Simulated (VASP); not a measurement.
# FeCo2 (P-6m2) in VASP: single point with PBE

Aim: the single point of FeCo2 with PBE.

Everything below comes from runs of VASP 6.6.1. Logs are shortened: lines on timing, memory, paths and dates and some standing lists are left out, and cuts for length are marked.

### 1 The cell of the first run

It takes space group P-6m2 (No. 187, hexagonal). The conventional cell has a = 2.497 Å, b = 2.497 Å, c = 12.435 Å, α = 90.00°, β = 90.00°, γ = 120.00°. Within 3.3 Å of Fe (site symmetry 3m) lie 6 Fe at 2.50 Å and 6 Co at 2.55 Å. Within 3.3 Å of Co (site symmetry -6m2) lie 12 Co at 2.47 to 2.50 Å. Within 3.3 Å of Co (site symmetry -6m2) lie 6 Co at 2.50 Å and 6 Fe at 2.55 Å. Within 3.3 Å of Co (site symmetry 3m) lie 9 Co at 2.47 to 2.50 Å and 3 Fe at 2.55 Å.

### 2 Single point, PBE, collinear spin, ferromagnetic start

Contents of INCAR:

```
  ALGO = Normal
  EDIFF = 1E-6
  ENCUT = 520
  GGA = PE
  ISIF = 2
  ISMEAR = 0
  ISPIN = 2
  LASPH = T
  LCHARG = T
  LELF = T
  LMAXMIX = 4
  LORBIT = 11
  LREAL = F
  LVHAR = T
  LWAVE = F
  MAGMOM = 2.7 2.7 1.87 1.87 1.87 1.87
  NBANDS = 39
  NELM = 150
  PREC = Accurate
  SIGMA = 0.1
```

Contents of KPOINTS:

```
k-points
0
Gamma
  18 18 4
```

Contents of POSCAR:

```
FeCo2
1.0
    2.4973523517      0.0000000000      0.0000000000
   -1.2486761759      2.1627705787      0.0000000000
    0.0000000000      0.0000000000     12.4353260124
Fe Co
2 4
Direct
    0.3333333333      0.6666666667      0.8306577767
    0.3333333333      0.6666666667      0.1693422233
    0.3333333333      0.6666666667      0.5000000000
    0.6666666667      0.3333333333      0.0000000000
    0.6666666667      0.3333333333      0.3383967843
    0.6666666667      0.3333333333      0.6616032157
```

Potentials or basis: VASP PAW PBE potentials, release 64 (Fe, Co).

Started as:

```bash
$ cat potpaw_PBE.64/Fe/POTCAR potpaw_PBE.64/Co/POTCAR > POTCAR
$ mpirun -np 1 vasp_std > vasp.out
```

OUTCAR:

```text
EDIFF = 1E-6
   ENCUT = 520
   GGA = PE
   ISIF = 2
   ISMEAR = 0
   ISPIN = 2
   LASPH = T
   LORBIT = 11
   LREAL = F
   NELM = 150
   PREC = Accurate

 ion  position               nearest neighbor table
   1  0.333  0.667  0.831-   6 2.55   6 2.55   6 2.55   4 2.55   4 2.55   4 2.55
   2  0.333  0.667  0.169-   5 2.55   5 2.55   5 2.55   4 2.55   4 2.55   4 2.55
   3  0.333  0.667  0.500-   5 2.47   6 2.47   5 2.47   6 2.47   5 2.47   6 2.47
   4  0.667  0.333  0.000-   1 2.55   2 2.55   1 2.55   2 2.55   1 2.55   2 2.55
   5  0.667  0.333  0.338-   3 2.47   3 2.47   3 2.47   2 2.55   2 2.55   2 2.55
   6  0.667  0.333  0.662-   3 2.47   3 2.47   3 2.47   1 2.55   1 2.55   1 2.55

  LATTYP: Found a hexagonal cell.
 ALAT       =     2.4973523517
 C/A-ratio  =     4.9794038891

  Lattice vectors:

 A1 = (   2.4973523517,   0.0000000000,   0.0000000000)
 A2 = (  -1.2486761759,   2.1627705787,   0.0000000000)
 A3 = (   0.0000000000,   0.0000000000,  12.4353260124)

Analysis of symmetry for initial positions (statically):
=====================================================================
 Subroutine PRICEL returns:
 Original cell was already a primitive cell.

 Routine SETGRP: Setting up the symmetry group for a
 hexagonal supercell.

 Subroutine GETGRP returns: Found 12 space group operations
 (whereof 12 operations were pure point group operations)
 out of a pool of 24 trial point group operations.

The static configuration has the point symmetry D_3h.

Analysis of symmetry for dynamics (positions and initial velocities):
=====================================================================
 Subroutine PRICEL returns:
 Original cell was already a primitive cell.

 Routine SETGRP: Setting up the symmetry group for a
 hexagonal supercell.

 Subroutine GETGRP returns: Found 12 space group operations
 (whereof 12 operations were pure point group operations)
 out of a pool of 24 trial point group operations.

The dynamic configuration has the point symmetry D_3h.

Analysis of structural, dynamic, and magnetic symmetry:
=====================================================================
 Subroutine PRICEL returns:
 Original cell was already a primitive cell.

 Routine SETGRP: Setting up the symmetry group for a
 hexagonal supercell.

 Subroutine GETGRP returns: Found 12 space group operations
 (whereof 12 operations were pure point group operations)
 out of a pool of 24 trial point group operations.

The overall configuration has the point symmetry D_3h.

 Subroutine INISYM returns: Found 12 space group operations
 (whereof 12 operations are pure point group operations),
 and found     1 'primitive' translations

----------------------------------------------------------------------------------------

                                     Primitive cell

  volume of cell :      67.1657

  direct lattice vectors                    reciprocal lattice vectors
     2.497352352  0.000000000  0.000000000     0.400424073  0.231184946  0.000000000
    -1.248676176  2.162770579  0.000000000     0.000000000  0.462369893  0.000000000
     0.000000000  0.000000000 12.435326012     0.000000000  0.000000000  0.080416066

  length of vectors
     2.497352352  2.497352352 12.435326012     0.462369893  0.462369893  0.080416066

  position of ions in fractional coordinates (direct lattice)
     0.333333333  0.666666667  0.830657777
     0.333333333  0.666666667  0.169342223
     0.333333333  0.666666667  0.500000000
     0.666666667  0.333333333  0.000000000
     0.666666667  0.333333333  0.338396784
     0.666666667  0.333333333  0.661603216

  ion indices of the primitive-cell ions
   primitive index   ion index
                 1           1
                 2           2
                 3           3
                 4           4
                 5           5
                 6           6

----------------------------------------------------------------------------------------

 KPOINTS: k-points

Automatic generation of k-mesh.
 Grid dimensions read from file:
 generate k-points for:   18   18    4

 Generating k-lattice:

  Cartesian coordinates                     Fractional coordinates (reciprocal lattice)
     0.022245782  0.012843608  0.000000000     0.055555556  0.000000000  0.000000000
     0.000000000  0.025687216  0.000000000     0.000000000  0.055555556  0.000000000
     0.000000000  0.000000000  0.020104017     0.000000000  0.000000000  0.250000000

  Length of vectors
     0.025687216  0.025687216  0.020104017

  Shift w.r.t. Gamma in fractional coordinates (k-lattice)
     0.000000000  0.000000000  0.000000000

 Subroutine IBZKPT returns following result:
 ===========================================

 Found    111 irreducible k-points:

 Following reciprocal coordinates:
            Coordinates               Weight
  0.000000  0.000000  0.000000      1.000000
  0.055556 -0.000000  0.000000      6.000000
  0.111111 -0.000000  0.000000      6.000000
  0.166667 -0.000000  0.000000      6.000000
  0.222222 -0.000000  0.000000      6.000000
  0.277778  0.000000  0.000000      6.000000
[... 16 lines left out ...]
  0.333333  0.111111  0.000000     12.000000
  0.388889  0.111111  0.000000     12.000000
 [... further k-points ...]
   k-points           NKPTS =    111   k-points in BZ     NKDIM =    111   number of bands    NBANDS=     39
   number of dos      NEDOS =    301   number of ions     NIONS =      6
   total plane-waves  NPLWV =  38400
   dimension x,y,z NGX =    20 NGY =   20 NGZ =   96
   dimension x,y,z NGXF=    40 NGYF=   40 NGZF=  192
   ions per type =               2   4
   NGX,Y,Z   is equivalent  to a cutoff of  13.31, 13.31, 12.83 a.u.
   NGXF,Y,Z  is equivalent  to a cutoff of  26.63, 26.63, 25.67 a.u.
 SYSTEM =  unknown system
   PREC   = accura    normal or accurate (medium, high low for compatibility)
   ISTART =      0    job   : 0-new  1-cont  2-samecut
   ICHARG =      2    charge: 1-file 2-atom 10-const
   ISPIN  =      2    spin polarized calculation?
   LNONCOLLINEAR =      F non collinear calculations
   LSORBIT =      F    spin-orbit coupling
   LASPH  =      T    aspherical Exc in radial PAW
   ENCUT  =  520.0 eV  38.22 Ry    6.18 a.u.   4.64  4.64 23.12*2*pi/ulx,y,z
   NELM   =    150;   NELMIN=  2; NELMDL= -5     # of ELM steps
   EDIFF  = 0.1E-05   stopping-criterion for ELM
   LREAL  =      F    real-space projection
   EDIFFG = 0.1E-04   stopping-criterion for IOM
   NSW    =      0    number of steps for IOM
   IBRION =     -1    ionic relax: 0-MD 1-quasi-New 2-CG
   NFREE  =      0    steps in history (QN), initial steepest desc. (CG)
   ISIF   =      2    stress and relaxation
   ISYM   =      2    0-nonsym 1-usesym 2-fastsym
   POTIM  = 0.5000    time-step for ionic-motion
   TEBEG  =    0.0;   TEEND  =   0.0 temperature during run
   PSTRESS=    0.0 pullay stress
   NELECT =      52.0000    total number of electrons
   NUPDOWN=      -1.0000    fix difference up-down
   EMIN   =  10.00;   EMAX   =-10.00  energy-range for DOS
   EFERMI =   0.00;   METHOD = LEGACY
   ISMEAR =     0;   SIGMA  =   0.10  broadening in eV -4-tet -1-fermi 0-gaus
   EFERMI_NEDOS =   21; number of points for ismear=-14 and -15
   IALGO  =     38    algorithm
   IMIX   =      4    mixing-type and parameters
     AMIX     =   0.40;   BMIX     =  1.00
     AMIX_MAG =   1.60;   BMIX_MAG =  1.00
  volume/ion in A,a.u.               =      11.19        75.54
  Fermi-wavevector in a.u.,A,eV,Ry     =   1.503235  2.840702 30.745284  2.259715
  Thomas-Fermi vector in A             =   2.614371
   LORBIT       =     11    0 simple, 1 ext, 2 COOP (PROOUT), +10 PAW based schemes
   GGA     = PE    functional components
   LHFCALC =     F    Hartree Fock is set to
   AEXX    =    0.0000 exact exchange contribution
   IVDW    =     0    specifies the selected vdW correction
   LEPSILON=     F    determine dielectric tensor
   LRPA    =     F    only Hartree local field effects (RPA)
 spin polarized calculation
 Gauss-broadening in eV      SIGMA  =   0.10
  energy-cutoff  :      520.00
  volume of cell :       67.17
 maximum number of plane-waves:      1835
 NGX is ok and might be reduce to    20

 number of electron      52.0000014 magnetization      11.3877493

 Free energy of the ion-electron system (eV)
  ---------------------------------------------------
  ext. energy  EPLUGINS =         0.00000000
  ---------------------------------------------------
  free energy    TOTEN  =       -44.23225682 eV

  energy without entropy =      -44.19477719  energy(sigma->0) =      -44.21351700

 E-fermi :   8.5435     XC(G=0): -13.2065

 val. band max:        8.5432681527   @ k =   0.2222  -0.0000   0.2500
 cond. band min:       8.5442635314   @ k =   0.1667   0.0556   0.2500
 fundamental gap:      0.0009953787
 Fermi energy:         8.5435425516

 spin component 1

 k-point     1 :       0.0000    0.0000    0.0000
  band No.  band energies     occupation
      1      -0.1463      1.00000
      2       0.8487      1.00000
      3       0.9294      1.00000
      4       3.0184      1.00000
      5       3.0307      1.00000
      6       3.5575      1.00000
[... 30 lines left out ...]
     37      14.5612      0.00000
     38      19.0252      0.00000

 k-point     2 :       0.0556   -0.0000    0.0000
  band No.  band energies     occupation
      1      -0.0377      1.00000
      2       0.9501      1.00000
      3       1.0316      1.00000
      4       3.1068      1.00000
      5       3.1166      1.00000
      6       3.6275      1.00000
[... 30 lines left out ...]
     37      14.5787      0.00000
     38      19.0950      0.00000
[... 859 lines left out ...]
     37      16.3978      0.00000
     38      17.0984      0.00000

 k-point    24 :       0.3889    0.1111    0.0000
  band No.  band energies     occupation
      1       3.7334      1.00000
      2       3.7547      1.00000
      3       4.0474      1.00000
      4       4.1571      1.00000
      5       4.1816      1.00000
      6       4.2096      1.00000
[... 30 lines left out ...]
     37      16.0433      0.00000
     38      16.1722      0.00000

 [... further k-points ...]

 spin component 2

 k-point     1 :       0.0000    0.0000    0.0000
  band No.  band energies     occupation
      1      -0.0796      1.00000
      2       0.9200      1.00000
      3       1.0572      1.00000
      4       3.4110      1.00000
      5       3.4916      1.00000
      6       4.5863      1.00000
[... 30 lines left out ...]
     37      15.7941      0.00000
     38      19.8115      0.00000

 k-point     2 :       0.0556   -0.0000    0.0000
  band No.  band energies     occupation
      1       0.0292      1.00000
      2       1.0231      1.00000
      3       1.1603      1.00000
      4       3.5006      1.00000
      5       3.5819      1.00000
      6       4.6650      1.00000
[... 30 lines left out ...]
     37      15.8005      0.00000
     38      19.8731      0.00000
[... 859 lines left out ...]
     37      17.1908      0.00000
     38      17.9442      0.00000

 k-point    24 :       0.3889    0.1111    0.0000
  band No.  band energies     occupation
      1       4.7506      1.00000
      2       4.8668      1.00000
      3       5.0362      1.00000
      4       5.3121      1.00000
      5       5.4178      1.00000
      6       5.5907      1.00000
[... 30 lines left out ...]
     37      17.0594      0.00000
     38      17.2188      0.00000

 [... further k-points ...]

 [bands above 38 left out]

------------------------ aborting loop because EDIFF is reached ----------------------------------------

  FORCE on cell =-STRESS in cart. coord.  units (eV):
  Direction    XX          YY          ZZ          XY          YZ          ZX
  --------------------------------------------------------------------------------------
  -------------------------------------------------------------------------------------
  Total       -0.1491552     -0.1491552     -0.2664906      0.0000000     -0.0000000      0.0000000
  in kB       -3.5579637     -3.5579637     -6.3568949      0.0000000     -0.0000000      0.0000000
  external PRESSURE =      -4.4909408 kB  Pullay stress =       0.0000000 kB

 VOLUME and BASIS-vectors are now :
 -----------------------------------------------------------------------------
  energy-cutoff  :      520.00
  volume of cell :       67.17
      direct lattice vectors                 reciprocal lattice vectors
     2.497352352  0.000000000  0.000000000     0.400424073  0.231184946  0.000000000
    -1.248676176  2.162770579  0.000000000     0.000000000  0.462369893  0.000000000
     0.000000000  0.000000000 12.435326012     0.000000000  0.000000000  0.080416066

 POSITION                                       TOTAL-FORCE (eV/Angst)
 -----------------------------------------------------------------------------------
     -0.00000      1.44185     10.32950         0.000000      0.000000      0.001870
     -0.00000      1.44185      2.10583         0.000000      0.000000     -0.001870
     -0.00000      1.44185      6.21766        -0.000000      0.000000      0.000000
      1.24868      0.72092      0.00000        -0.000000     -0.000000      0.000000
      1.24868      0.72092      4.20807        -0.000000     -0.000000      0.015986
      1.24868      0.72092      8.22725        -0.000000      0.000000     -0.015986
 -----------------------------------------------------------------------------------
    total drift:                               -0.000000      0.000000      0.000000

  FREE ENERGIE OF THE ION-ELECTRON SYSTEM (eV)
  ---------------------------------------------------
  free  energy   TOTEN  =       -44.2322568175 eV

  energy  without entropy=      -44.1947771850  energy(sigma->0) =      -44.21351700

 total charge

# of ion       s       p       d       tot
------------------------------------------
    1        0.486   0.513   6.236   7.235
    2        0.486   0.513   6.236   7.235
    3        0.488   0.517   7.267   8.272
    4        0.480   0.502   7.242   8.224
    5        0.484   0.510   7.258   8.252
    6        0.484   0.510   7.258   8.252
--------------------------------------------------
tot          2.908   3.065  41.496  47.469

 magnetization (x)

# of ion       s       p       d       tot
------------------------------------------
    1       -0.011  -0.033   2.491   2.447
    2       -0.011  -0.033   2.491   2.447
    3       -0.015  -0.050   1.678   1.613
    4       -0.021  -0.056   1.756   1.678
    5       -0.019  -0.055   1.707   1.633
    6       -0.019  -0.055   1.707   1.633
--------------------------------------------------
tot         -0.096  -0.284  11.830  11.450
```

Wall time 29 min (1 thread of Oxide Virtual Turin-like, shared host); peak memory 0.48 GiB.

What came out:

| Quantity | Value |
| --- | --- |
| Free energy | -44.2323 eV |
| Pressure | -0.4 GPa |
| Largest force | 0.016 eV/Å |
| Net moment | 11.39 μB per cell |
| Site moments | Fe +2.45; Co +1.61, +1.68, +1.63 (each value once) μB |
| Valence electrons inside the program's atomic spheres | Fe 7.24; Co 8.27, 8.22, 8.25 (each value once) |

Forces on the atoms (eV/Å):
```
Fe   0.000  0.000  0.002
Fe   0.000  0.000 -0.002
Co   0.000  0.000  0.000
Co   0.000  0.000  0.000
Co   0.000  0.000  0.016
Co   0.000  0.000 -0.016
```

Levels at points of the mesh, in eV from the Fermi level:
Spin up:
| k point | band 28 | band 29 | band 30 | band 31 | band 32 | band 33 | band 34 | band 35 | band 36 | band 37 |
| --- | --- | --- | --- | --- | --- | --- | --- | --- | --- | --- |
| (0.00, 0.00, 0.00) | -1.26 | -1.26 | -0.86 | -0.86 | -0.77 | -0.77 | -0.70 | -0.70 | -0.27 | 6.02 |
| (0.50, 0.00, 0.00) | -0.40 | -0.07 | -0.07 | 0.92 | 0.98 | 1.47 | 2.65 | 2.71 | 3.48 | 7.53 |
| (0.00, 0.00, 0.50) | -1.08 | -1.08 | -1.06 | -0.96 | -0.96 | -0.73 | -0.73 | -0.70 | -0.70 | 7.32 |
| (0.50, 0.00, 0.50) | -0.50 | -0.07 | -0.07 | 1.22 | 1.31 | 1.66 | 1.72 | 3.25 | 3.34 | 7.18 |
Spin down:
```csv
k point,band 17,band 18,band 19,band 20,band 21,band 22,band 23,band 24
"(0.00, 0.00, 0.00)",-0.73,-0.65,-0.65,-0.24,-0.14,-0.14,0.09,0.09
"(0.50, 0.00, 0.00)",-0.20,-0.14,-0.13,0.82,1.09,1.13,1.23,1.31
"(0.00, 0.00, 0.50)",-0.73,-0.66,-0.66,-0.55,-0.10,-0.10,-0.01,-0.01
"(0.50, 0.00, 0.50)",0.00,0.04,0.09,0.37,0.66,0.73,1.25,1.33
```
